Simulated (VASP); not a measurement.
# InGa3N4 (P-4m2) in VASP: single point with r2SCAN

Aim: the single point of InGa3N4 with r2SCAN.

Everything below comes from runs of VASP 6.6.1. Logs are shortened: lines on timing, memory, paths and dates and some standing lists are left out, and cuts for length are marked.

### Step 1. The cell of the first run

It takes space group P-4m2 (No. 115, tetragonal). Conventional cell: a = 3.258 Å, b = 3.258 Å, c = 9.301 Å, α = 90.00°, β = 90.00°, γ = 90.00°. Within 2.6 Å of Ga (site symmetry 2mm) lie 4 N at 1.96 Å. Within 2.6 Å of Ga (site symmetry -4m2) lie 4 N at 1.96 Å. Within 2.6 Å of N (site symmetry 2mm) lie 4 Ga at 1.96 Å. Within 2.6 Å of N (site symmetry 2mm) lie 2 Ga at 1.96 Å and 2 In at 2.13 Å. Within 2.8 Å of In (site symmetry -4m2) lie 4 N at 2.13 Å.

### Step 2. Single point, r2SCAN

Contents of POSCAR:

```
InGa3N4
1.0
    3.2576606463      0.0000000000      0.0000000000
    0.0000000000      3.2576606463      0.0000000000
    0.0000000000      0.0000000000      9.3006318218
Ga N In
3 4 1
Direct
    0.0000000000      0.0000000000      0.7645209148
    0.5000000000      0.5000000000      0.0000000000
    0.0000000000      0.0000000000      0.2354790852
    0.0000000000      0.5000000000      0.8823748203
    0.5000000000      0.0000000000      0.1176251797
    0.0000000000      0.5000000000      0.3520366159
    0.5000000000      0.0000000000      0.6479633841
    0.5000000000      0.5000000000      0.5000000000
```

Contents of INCAR.step1:

```
ALGO = Normal ; EDIFF = 1E-5
ENCUT = 660 ; GGA = PE
GGA_COMPAT = False ; ISMEAR = 0
LASPH = True ; LCHARG = False
LREAL = False ; LWAVE = True
NBANDS = 46 ; NELM = 120
PREC = Accurate ; SIGMA = 0.01
```

Contents of INCAR.step2:

```
ALGO = Normal ; EDIFF = 1E-6
ENCUT = 660 ; GGA_COMPAT = False
ISIF = 2 ; ISMEAR = 0
ISTART = 1 ; LASPH = True
LCHARG = False ; LMIXTAU = True
LREAL = False ; LWAVE = False
METAGGA = R2SCAN ; NBANDS = 46
NELM = 120 ; PREC = Accurate
SIGMA = 0.01
```

Contents of KPOINTS:

```
k-points
0
Gamma
  8 8 4
```

Potentials or basis: VASP PAW PBE potentials, release 64 (Ga_d, N, In_d).

Launch:

```sh
cat potpaw_PBE.64/Ga_d/POTCAR potpaw_PBE.64/N/POTCAR potpaw_PBE.64/In_d/POTCAR > POTCAR
cp INCAR.step1 INCAR
mpirun -np 1 vasp_std > vasp.out
cp INCAR.step2 INCAR
mpirun -np 1 vasp_std > vasp.out
```

OUTCAR:

```text
EDIFF = 1E-6
   ENCUT = 660
   ISIF = 2
   ISMEAR = 0
   ISTART = 1
   LASPH = True
   LREAL = False
   METAGGA = R2SCAN
   NELM = 120
   PREC = Accurate

 ion  position               nearest neighbor table
   1  0.000  0.000  0.765-   7 1.96   7 1.96   4 1.96   4 1.96   8 3.37   8 3.37   8 3.37   8 3.37

   2  0.500  0.500  0.000-   4 1.96   5 1.96   5 1.96   4 1.96
   3  0.000  0.000  0.235-   6 1.96   6 1.96   5 1.96   5 1.96   8 3.37   8 3.37   8 3.37   8 3.37

   4  0.000  0.500  0.882-   2 1.96   2 1.96   1 1.96   1 1.96
   5  0.500  0.000  0.118-   2 1.96   2 1.96   3 1.96   3 1.96
   6  0.000  0.500  0.352-   3 1.96   3 1.96   8 2.13   8 2.13
   7  0.500  0.000  0.648-   1 1.96   1 1.96   8 2.13   8 2.13
   8  0.500  0.500  0.500-   6 2.13   7 2.13   7 2.13   6 2.13   1 3.37   3 3.37   1 3.37   1 3.37
                             3 3.37   3 3.37   1 3.37   3 3.37

  LATTYP: Found a simple tetragonal cell.
 ALAT       =     3.2576606463
 C/A-ratio  =     2.8550032774

  Lattice vectors:

 A1 = (   3.2576606463,   0.0000000000,   0.0000000000)
 A2 = (   0.0000000000,   3.2576606463,   0.0000000000)
 A3 = (   0.0000000000,   0.0000000000,   9.3006318218)

Analysis of symmetry for initial positions (statically):
=====================================================================
 Subroutine PRICEL returns:
 Original cell was already a primitive cell.

 Routine SETGRP: Setting up the symmetry group for a
 simple tetragonal supercell.

 Subroutine GETGRP returns: Found  8 space group operations
 (whereof  8 operations were pure point group operations)
 out of a pool of 16 trial point group operations.

The static configuration has the point symmetry D_2d.

Analysis of symmetry for dynamics (positions and initial velocities):
=====================================================================
 Subroutine PRICEL returns:
 Original cell was already a primitive cell.

 Routine SETGRP: Setting up the symmetry group for a
 simple tetragonal supercell.

 Subroutine GETGRP returns: Found  8 space group operations
 (whereof  8 operations were pure point group operations)
 out of a pool of 16 trial point group operations.

The dynamic configuration has the point symmetry D_2d.

 Subroutine INISYM returns: Found  8 space group operations
 (whereof  8 operations are pure point group operations),
 and found     1 'primitive' translations

[... 98 lines left out ...]
   ISTART =      1    job   : 0-new  1-cont  2-samecut
   ICHARG =      0    charge: 1-file 2-atom 10-const
   ISPIN  =      1    spin polarized calculation?
   LNONCOLLINEAR =      F non collinear calculations
   LSORBIT =      F    spin-orbit coupling
   LASPH  =      T    aspherical Exc in radial PAW
   ENCUT  =  660.0 eV  48.51 Ry    6.96 a.u.   6.82  6.82 19.48*2*pi/ulx,y,z
   NELM   =    120;   NELMIN=  2; NELMDL=  0     # of ELM steps
   EDIFF  = 0.1E-05   stopping-criterion for ELM
   LREAL  =      F    real-space projection
[... 7 lines left out ...]
   TEBEG  =    0.0;   TEEND  =   0.0 temperature during run
   PSTRESS=    0.0 pullay stress
   NELECT =      72.0000    total number of electrons
   NUPDOWN=      -1.0000    fix difference up-down
   EMIN   =  10.00;   EMAX   =-10.00  energy-range for DOS
   EFERMI =   0.00;   METHOD = LEGACY
   ISMEAR =     0;   SIGMA  =   0.01  broadening in eV -4-tet -1-fermi 0-gaus
   EFERMI_NEDOS =   21; number of points for ismear=-14 and -15
   IALGO  =     38    algorithm
   IMIX   =      4    mixing-type and parameters
     AMIX     =   0.40;   BMIX     =  1.00
     AMIX_MAG =   1.60;   BMIX_MAG =  1.00
  volume/ion in A,a.u.               =      12.34        83.26
  Fermi-wavevector in a.u.,A,eV,Ry     =   1.473706  2.784901 29.549274  2.171810
  Thomas-Fermi vector in A             =   2.588567
   LORBIT       =      0    0 simple, 1 ext, 2 COOP (PROOUT), +10 PAW based schemes
   METAGGA = R2SCAN    functional components
   LHFCALC =     F    Hartree Fock is set to
   AEXX    =    0.0000 exact exchange contribution
   IVDW    =     0    specifies the selected vdW correction
   LEPSILON=     F    determine dielectric tensor
   LRPA    =     F    only Hartree local field effects (RPA)
 non-spin polarized calculation
 Gauss-broadening in eV      SIGMA  =   0.01
  energy-cutoff  :      660.00
  volume of cell :       98.70
 maximum number of plane-waves:      3848
 NGX is ok and might be reduce to    28
   NGX = 13   NGY = 13   NGZ = 39

 number of electron      71.9999988 magnetization

 Free energy of the ion-electron system (eV)
  ---------------------------------------------------
  ext. energy  EPLUGINS =         0.00000000
  ---------------------------------------------------
  free energy    TOTEN  =       -97.31529211 eV

  energy without entropy =      -97.31529211  energy(sigma->0) =      -97.31529211

 E-fermi :   5.6663     XC(G=0): -12.3337

 val. band max:        5.6087509022   @ k =   0.0000   0.0000   0.0000
 cond. band min:       6.8582812129   @ k =   0.0000   0.0000   0.0000
 fundamental gap:      1.2495303107
 Fermi energy:         5.6663397750

 k-point     1 :       0.0000    0.0000    0.0000
  band No.  band energies     occupation
      1     -10.9285      2.00000
      2     -10.4412      2.00000
      3     -10.1544      2.00000
      4     -10.0137      2.00000
      5      -8.3931      2.00000
      6      -8.3364      2.00000
[... 1165 lines left out ...]
     45      14.9840      0.00000
     46      15.7294      0.00000

 [... further k-points ...]
[... 5 lines left out ...]
  --------------------------------------------------------------------------------------
  -------------------------------------------------------------------------------------
  Total        1.0746121      1.0746121      1.0679472      0.0000000      0.0000000      0.0000000
  in kB       17.4436824     17.4436824     17.3354939      0.0000000      0.0000000      0.0000000
  external PRESSURE =      17.4076196 kB  Pullay stress =       0.0000000 kB

 VOLUME and BASIS-vectors are now :
 -----------------------------------------------------------------------------
  energy-cutoff  :      660.00
  volume of cell :       98.70
      direct lattice vectors                 reciprocal lattice vectors
     3.257660646  0.000000000  0.000000000     0.306968745  0.000000000  0.000000000
     0.000000000  3.257660646  0.000000000     0.000000000  0.306968745  0.000000000
     0.000000000  0.000000000  9.300631822     0.000000000  0.000000000  0.107519577

 POSITION                                       TOTAL-FORCE (eV/Angst)
 -----------------------------------------------------------------------------------
      0.00000      0.00000      7.11053         0.000000      0.000000     -0.014006
      1.62883      1.62883      0.00000        -0.000000      0.000000      0.000000
      0.00000      0.00000      2.19010         0.000000      0.000000      0.014006
      0.00000      1.62883      8.20664         0.000000      0.000000      0.001515
      1.62883      0.00000      1.09399         0.000000      0.000000     -0.001515
      0.00000      1.62883      3.27416         0.000000      0.000000      0.025991
      1.62883      0.00000      6.02647         0.000000     -0.000000     -0.025991
      1.62883      1.62883      4.65032         0.000000     -0.000000      0.000000
 -----------------------------------------------------------------------------------
    total drift:                               -0.000000      0.000000     -0.000000

  FREE ENERGIE OF THE ION-ELECTRON SYSTEM (eV)
  ---------------------------------------------------
  free  energy   TOTEN  =       -97.3152921093 eV

  energy  without entropy=      -97.3152921093  energy(sigma->0) =      -97.31529211
```

OUTCAR.step1:

```text
EDIFF = 1E-5
   ENCUT = 660
   GGA = PE
   ISMEAR = 0
[... 1425 lines left out ...]
      1.62883      0.00000      1.09399         0.000000     -0.000000     -0.000672
      0.00000      1.62883      3.27416        -0.000000     -0.000000      0.009285
      1.62883      0.00000      6.02647        -0.000000     -0.000000     -0.009285
      1.62883      1.62883      4.65032        -0.000000     -0.000000      0.000000
 -----------------------------------------------------------------------------------
    total drift:                                0.000000      0.000000      0.000000

  FREE ENERGIE OF THE ION-ELECTRON SYSTEM (eV)
  ---------------------------------------------------
  free  energy   TOTEN  =       -46.8260526552 eV

  energy  without entropy=      -46.8260526552  energy(sigma->0) =      -46.82605266
```

OSZICAR.step1:

```text
N       E                     dE             d eps       ncg     rms          rms(c)
DAV:   1     0.894910969007E+03    0.89491E+03   -0.38268E+04  4618   0.316E+03
DAV:   2     0.140165998035E+03   -0.75474E+03   -0.71653E+03  4148   0.780E+02
DAV:   3    -0.382592747058E+02   -0.17843E+03   -0.17267E+03  4720   0.262E+02
DAV:   4    -0.546701907354E+02   -0.16411E+02   -0.16228E+02  5246   0.785E+01
DAV:   5    -0.552147627386E+02   -0.54457E+00   -0.54315E+00  5616   0.157E+01    0.173E+01
DAV:   6    -0.464999415148E+02    0.87148E+01   -0.26218E+01  7654   0.580E+01    0.889E+00
DAV:   7    -0.468848186887E+02   -0.38488E+00   -0.48562E+00  4628   0.142E+01    0.411E+00
DAV:   8    -0.468357166517E+02    0.49102E-01   -0.23371E-01  5992   0.579E+00    0.230E+00
DAV:   9    -0.468251377935E+02    0.10579E-01   -0.77432E-02  6544   0.581E+00    0.374E-01
DAV:  10    -0.468251228740E+02    0.14919E-04   -0.14955E-02  6024   0.205E+00    0.254E-01
DAV:  11    -0.468258576681E+02   -0.73479E-03   -0.50663E-03  7216   0.102E+00    0.167E-01
DAV:  12    -0.468260022059E+02   -0.14454E-03   -0.16230E-03  5392   0.395E-01    0.727E-02
DAV:  13    -0.468260534272E+02   -0.51221E-04   -0.23212E-04  4728   0.132E-01    0.166E-02
DAV:  14    -0.468260526552E+02    0.77199E-06   -0.28272E-05  3968   0.104E-01
   1 F= -.46826053E+02 E0= -.46826053E+02  d E =-.511066E-50
```

Wall time 60 min (1 thread of AMD EPYC 7R13, shared host); peak memory 0.4 GiB.

What came out:

```yaml
Free_energy: -97.3153 eV
Pressure: 1.7 GPa
Largest_force: 0.026 eV/Å
Band_gap_on_the_k_mesh: 1.25 eV
```

Forces on the atoms (eV/Å):
```
Ga   0.000  0.000 -0.014
Ga   0.000  0.000  0.000
Ga   0.000  0.000  0.014
N    0.000  0.000  0.002
N    0.000  0.000 -0.002
N    0.000  0.000  0.026
N    0.000  0.000 -0.026
In   0.000  0.000  0.000
```

Levels at points of the mesh, in eV from the valence-band top:
```csv
k point,band 32,band 33,band 34,band 35,band 36,band 37,band 38,band 39,band 40,band 41
"(0.00, 0.00, 0.00)",-1.28,-1.28,-0.21,0.00,0.00,1.25,3.67,4.45,4.61,6.79
"(0.50, 0.00, 0.00)",-1.30,-1.28,-1.04,-1.01,-0.44,4.22,4.43,6.26,6.38,7.07
"(0.50, 0.50, 0.00)",-3.60,-2.91,-2.71,-2.71,-2.50,3.52,3.52,6.44,6.44,6.69
"(0.00, 0.00, 0.50)",-1.67,-0.68,-0.68,-0.29,-0.29,2.55,3.12,4.06,4.43,6.78
"(0.50, 0.00, 0.50)",-1.82,-1.32,-1.30,-1.28,-0.44,4.74,4.89,5.62,5.76,7.44
"(0.50, 0.50, 0.50)",-3.14,-3.12,-3.12,-3.05,-2.91,4.47,4.47,5.01,5.01,7.04
```

Caveat: the PAW data sets were made with another functional, which shifts forces and pressure a little; spin-orbit coupling is left out, which moves the levels of the heavy elements.
